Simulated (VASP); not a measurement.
# Ge2Sb (P6/mmm) in VASP: notebook, part 2 of 2

VASP 6.6.1. The steps go on from the part before.

## (4) Single point, PBE

This run uses another cell than the first one, of 19.04 Å³/atom.

INCAR

```
SYSTEM = Ge2Sb
PREC = Accurate
ENCUT = 500
EDIFF = 1E-6
ISMEAR = 0
SIGMA = 0.1
LREAL = .False.
LASPH = .True.
NELM = 120
ALGO = Normal
ISIF = 2
LWAVE = .False.
LCHARG = .True.
GGA = PE
LELF = .True.
LVHAR = .True.
NBANDS = 24
GGA_COMPAT = .False.
```

KPOINTS

```
Automatic mesh
0
Gamma
  6 6 4
  0 0 0
```

POSCAR

```
Ge2Sb
1.0
    3.9863990100      0.0000000000      0.0000000000
   -1.9931995000      3.4523228100      0.0000000000
    0.0000000000      0.0000000000      4.1511584300
Ge Sb
2 1
Direct
    0.3333333300      0.6666666700      0.5000000000
    0.6666666700      0.3333333300      0.5000000000
    0.0000000000      0.0000000000      0.0000000000
```

Potentials or basis: VASP PAW PBE potentials, release 64 (Ge_d, Sb).

On the command line:

```
> cat potpaw_PBE.64/Ge_d/POTCAR potpaw_PBE.64/Sb/POTCAR > POTCAR
> mpirun -np 1 vasp_std > vasp.out
```

OUTCAR:

```text
SYSTEM = Ge2Sb
   PREC = Accurate
   ENCUT = 500
   EDIFF = 1E-6
   ISMEAR = 0
   LREAL = .False.
   LASPH = .True.
   NELM = 120
   ISIF = 2
   GGA = PE

 ion  position               nearest neighbor table
   1  0.333  0.667  0.500-   2 2.30   2 2.30   2 2.30   3 3.10   3 3.10   3 3.10   3 3.10   3 3.10
                             3 3.10
   2  0.667  0.333  0.500-   1 2.30   1 2.30   1 2.30   3 3.10   3 3.10   3 3.10   3 3.10   3 3.10
                             3 3.10
   3  0.000  0.000  0.000-   1 3.10   2 3.10   1 3.10   2 3.10   1 3.10   1 3.10   2 3.10   2 3.10
                             2 3.10   2 3.10   1 3.10   1 3.10

  LATTYP: Found a hexagonal cell.
 ALAT       =     3.9863990100
 C/A-ratio  =     1.0413303886

  Lattice vectors:

 A1 = (   3.9863990100,   0.0000000000,   0.0000000000)
 A2 = (  -1.9931995000,   3.4523228100,   0.0000000000)
 A3 = (   0.0000000000,   0.0000000000,   4.1511584300)

Analysis of symmetry for initial positions (statically):
=====================================================================
 Subroutine PRICEL returns:
 Original cell was already a primitive cell.

 Routine SETGRP: Setting up the symmetry group for a
 hexagonal supercell.

 Subroutine GETGRP returns: Found 24 space group operations
 (whereof 24 operations were pure point group operations)
 out of a pool of 24 trial point group operations.

The static configuration has the point symmetry D_6h.

Analysis of symmetry for dynamics (positions and initial velocities):
=====================================================================
 Subroutine PRICEL returns:
 Original cell was already a primitive cell.

 Routine SETGRP: Setting up the symmetry group for a
 hexagonal supercell.

 Subroutine GETGRP returns: Found 24 space group operations
 (whereof 24 operations were pure point group operations)
 out of a pool of 24 trial point group operations.

The dynamic configuration has the point symmetry D_6h.

 Subroutine INISYM returns: Found 24 space group operations
 (whereof 24 operations are pure point group operations),
 and found     1 'primitive' translations

----------------------------------------------------------------------------------------

                                     Primitive cell

  volume of cell :      57.1296

  direct lattice vectors                    reciprocal lattice vectors
     3.986399010  0.000000000  0.000000000     0.250852962  0.144830025  0.000000000
    -1.993199500  3.452322810  0.000000000     0.000000000  0.289660051  0.000000000
     0.000000000  0.000000000  4.151158430     0.000000000  0.000000000  0.240896612

  length of vectors
     3.986399010  3.986399006  4.151158430     0.289660050  0.289660051  0.240896612

  position of ions in fractional coordinates (direct lattice)
     0.333333330  0.666666670  0.500000000
     0.666666670  0.333333330  0.500000000
     0.000000000  0.000000000  0.000000000

  ion indices of the primitive-cell ions
   primitive index   ion index
                 1           1
                 2           2
                 3           3

----------------------------------------------------------------------------------------

 KPOINTS: Automatic mesh

Automatic generation of k-mesh.
 Grid dimensions read from file:
 generate k-points for:    6    6    4

 Generating k-lattice:

  Cartesian coordinates                     Fractional coordinates (reciprocal lattice)
     0.041808827  0.024138337  0.000000000     0.166666667 -0.000000000  0.000000000
     0.000000000  0.048276675  0.000000000     0.000000000  0.166666667  0.000000000
     0.000000000  0.000000000  0.060224153     0.000000000  0.000000000  0.250000000

  Length of vectors
     0.048276675  0.048276675  0.060224153

  Shift w.r.t. Gamma in fractional coordinates (k-lattice)
     0.000000000  0.000000000  0.000000000

 Subroutine IBZKPT returns following result:
 ===========================================

 Found     21 irreducible k-points:

 Following reciprocal coordinates:
            Coordinates               Weight
  0.000000  0.000000  0.000000      1.000000
  0.166667 -0.000000  0.000000      6.000000
  0.333333 -0.000000  0.000000      6.000000
  0.500000 -0.000000  0.000000      3.000000
  0.166667  0.166667  0.000000      6.000000
  0.333333  0.166667  0.000000     12.000000
[... 13 lines left out ...]
  0.333333  0.166667  0.500000     12.000000
  0.333333  0.333333  0.500000      2.000000
   k-points           NKPTS =     21   k-points in BZ     NKDIM =     21   number of bands    NBANDS=     24
   number of dos      NEDOS =    301   number of ions     NIONS =      3
   total plane-waves  NPLWV =  27000
   dimension x,y,z NGX =    30 NGY =   30 NGZ =   30
   dimension x,y,z NGXF=    60 NGYF=   60 NGZF=   60
   ions per type =               2   1
   NGX,Y,Z   is equivalent  to a cutoff of  12.51, 12.51, 12.01 a.u.
   NGXF,Y,Z  is equivalent  to a cutoff of  25.02, 25.02, 24.03 a.u.
 SYSTEM =  Ge2Sb
   PREC   = accura    normal or accurate (medium, high low for compatibility)
   ISTART =      0    job   : 0-new  1-cont  2-samecut
   ICHARG =      2    charge: 1-file 2-atom 10-const
   ISPIN  =      1    spin polarized calculation?
   LNONCOLLINEAR =      F non collinear calculations
   LSORBIT =      F    spin-orbit coupling
   LASPH  =      T    aspherical Exc in radial PAW
   ENCUT  =  500.0 eV  36.75 Ry    6.06 a.u.   7.27  7.27  7.57*2*pi/ulx,y,z
   NELM   =    120;   NELMIN=  2; NELMDL= -5     # of ELM steps
   EDIFF  = 0.1E-05   stopping-criterion for ELM
   LREAL  =      F    real-space projection
   EDIFFG = 0.1E-04   stopping-criterion for IOM
   NSW    =      0    number of steps for IOM
   IBRION =     -1    ionic relax: 0-MD 1-quasi-New 2-CG
   NFREE  =      0    steps in history (QN), initial steepest desc. (CG)
   ISIF   =      2    stress and relaxation
   ISYM   =      2    0-nonsym 1-usesym 2-fastsym
   POTIM  = 0.5000    time-step for ionic-motion
   TEBEG  =    0.0;   TEEND  =   0.0 temperature during run
   PSTRESS=    0.0 pullay stress
   NELECT =      33.0000    total number of electrons
   NUPDOWN=      -1.0000    fix difference up-down
   EMIN   =  10.00;   EMAX   =-10.00  energy-range for DOS
   EFERMI =   0.00;   METHOD = LEGACY
   ISMEAR =     0;   SIGMA  =   0.10  broadening in eV -4-tet -1-fermi 0-gaus
   EFERMI_NEDOS =   21; number of points for ismear=-14 and -15
   IALGO  =     38    algorithm
   IMIX   =      4    mixing-type and parameters
     AMIX     =   0.40;   BMIX     =  1.00
     AMIX_MAG =   1.60;   BMIX_MAG =  1.00
  volume/ion in A,a.u.               =      19.04       128.51
  Fermi-wavevector in a.u.,A,eV,Ry     =   1.363407  2.576466 25.291595  1.858880
  Thomas-Fermi vector in A             =   2.489813
   LORBIT       =      0    0 simple, 1 ext, 2 COOP (PROOUT), +10 PAW based schemes
   GGA     = PE    functional components
   LHFCALC =     F    Hartree Fock is set to
   AEXX    =    0.0000 exact exchange contribution
   IVDW    =     0    specifies the selected vdW correction
   LEPSILON=     F    determine dielectric tensor
   LRPA    =     F    only Hartree local field effects (RPA)
 non-spin polarized calculation
 Gauss-broadening in eV      SIGMA  =   0.10
  energy-cutoff  :      500.00
  volume of cell :       57.13
 maximum number of plane-waves:      1470
 NGX is ok and might be reduce to    30
   NGX = 15   NGY = 15   NGZ = 15

 number of electron      33.0000055 magnetization

 Free energy of the ion-electron system (eV)
  ---------------------------------------------------
  ext. energy  EPLUGINS =         0.00000000
  ---------------------------------------------------
  free energy    TOTEN  =       -10.76406920 eV

  energy without entropy =      -10.75448934  energy(sigma->0) =      -10.75927927

 E-fermi :   9.0770     XC(G=0): -11.3446

 val. band max:        9.0536361673   @ k =   0.1667  -0.0000   0.2500
 cond. band min:       9.1007829256   @ k =   0.1667   0.1667   0.0000
 fundamental gap:      0.0471467583
 Fermi energy:         9.0770458893

 k-point     1 :       0.0000    0.0000    0.0000
  band No.  band energies     occupation
      1     -16.2765      2.00000
      2     -16.2236      2.00000
      3     -16.2236      2.00000
      4     -16.1784      2.00000
      5     -16.1784      2.00000
      6     -16.0315      2.00000
[... 556 lines left out ...]
     23      19.8259      0.00000
     24      19.9829      0.00000

------------------------ aborting loop because EDIFF is reached ----------------------------------------

  FORCE on cell =-STRESS in cart. coord.  units (eV):
  Direction    XX          YY          ZZ          XY          YZ          ZX
  --------------------------------------------------------------------------------------
  -------------------------------------------------------------------------------------
  Total       10.1091228     10.1091228      5.5499319      0.0000000      0.0000000     -0.0000000
  in kB      283.5062148    283.5062144    155.6455692      0.0000004      0.0000000     -0.0000000
  external PRESSURE =     240.8859994 kB  Pullay stress =       0.0000000 kB

 VOLUME and BASIS-vectors are now :
 -----------------------------------------------------------------------------
  energy-cutoff  :      500.00
  volume of cell :       57.13
      direct lattice vectors                 reciprocal lattice vectors
     3.986399010  0.000000000  0.000000000     0.250852962  0.144830025  0.000000000
    -1.993199500  3.452322810  0.000000000     0.000000000  0.289660051  0.000000000
     0.000000000  0.000000000  4.151158430     0.000000000  0.000000000  0.240896612

 POSITION                                       TOTAL-FORCE (eV/Angst)
 -----------------------------------------------------------------------------------
     -0.00000      2.30155      2.07558         0.000000      0.000000      0.000000
      1.99320      1.15077      2.07558        -0.000000     -0.000000     -0.000000
      0.00000      0.00000      0.00000         0.000000      0.000000      0.000000
 -----------------------------------------------------------------------------------
    total drift:                               -0.000000      0.000000      0.000000

  FREE ENERGIE OF THE ION-ELECTRON SYSTEM (eV)
  ---------------------------------------------------
  free  energy   TOTEN  =       -10.7640691980 eV

  energy  without entropy=      -10.7544893409  energy(sigma->0) =      -10.75927927
```

stdout:

```text
POSCAR found type information on POSCAR GeSb
 POSCAR found :  2 types and       3 ions
 scaLAPACK will be used
 LDA part: xc-table for (Slater+PW92), standard interpolation
 POSCAR, INCAR and KPOINTS ok, starting setup
 FFT: planning ... GRIDC
 FFT: planning ... GRID_SOFT
 FFT: planning ... GRID
 WAVECAR not read
 entering main loop
```

It took 25 s on 1 thread of Intel Xeon 8481C, shared host; peak memory 0.18 GiB.

Results:

```
Free energy            : -10.7641 eV
Pressure               : 24.1 GPa
Band gap on the k mesh : zero (an odd number of electrons rules out a gap without spin polarisation)
```

Caveat: the k points lie up to 0.38 Å⁻¹ apart, too coarse for converged energies and pressures of a metal; spin-orbit coupling is left out, which moves the levels of the heavy elements; an odd number of electrons without spin polarisation forces a metal; a magnetic or distorted state may lie lower.

## (5) The runs side by side

| task | cell | k mesh | gap on the mesh (eV) | pressure (GPa) |
| --- | --- | --- | --- | --- |
| single point | a = 4.819, b = 4.819, c = 3.303 Å, angles 90.0, 90.0, 120.0°, 3 atoms | 6 × 6 × 4 | none | -0.4 |
| relaxation of cell and atoms | relaxed from a = 4.819, b = 4.819, c = 3.303 Å, angles 90.0, 90.0, 120.0°, 3 atoms | 6 × 6 × 6 | none | -0.1 |
| single point | a = 3.986, b = 3.986, c = 4.151 Å, angles 90.0, 90.0, 120.0°, 3 atoms | 6 × 6 × 4 | none | 24.1 |

Alike in all rows: level PBE; potentials or basis VASP PAW PBE potentials, release 64 (Ge_d, Sb); no spin polarisation; cutoff (eV) 500; smearing gaussian 0.1 eV.

Caveats: some runs use coarse meshes; spin-orbit coupling is left out, which moves the levels of the heavy elements; an odd number of electrons without spin polarisation forces a metal; a magnetic or distorted state may lie lower; the highest band is partly filled, so the run has too few bands (at least some runs).

Total energies depend on the potentials used, so only differences within one code and one set of settings carry meaning.

The gap in the log of VASP goes by the Fermi energy; the results here count the filled bands.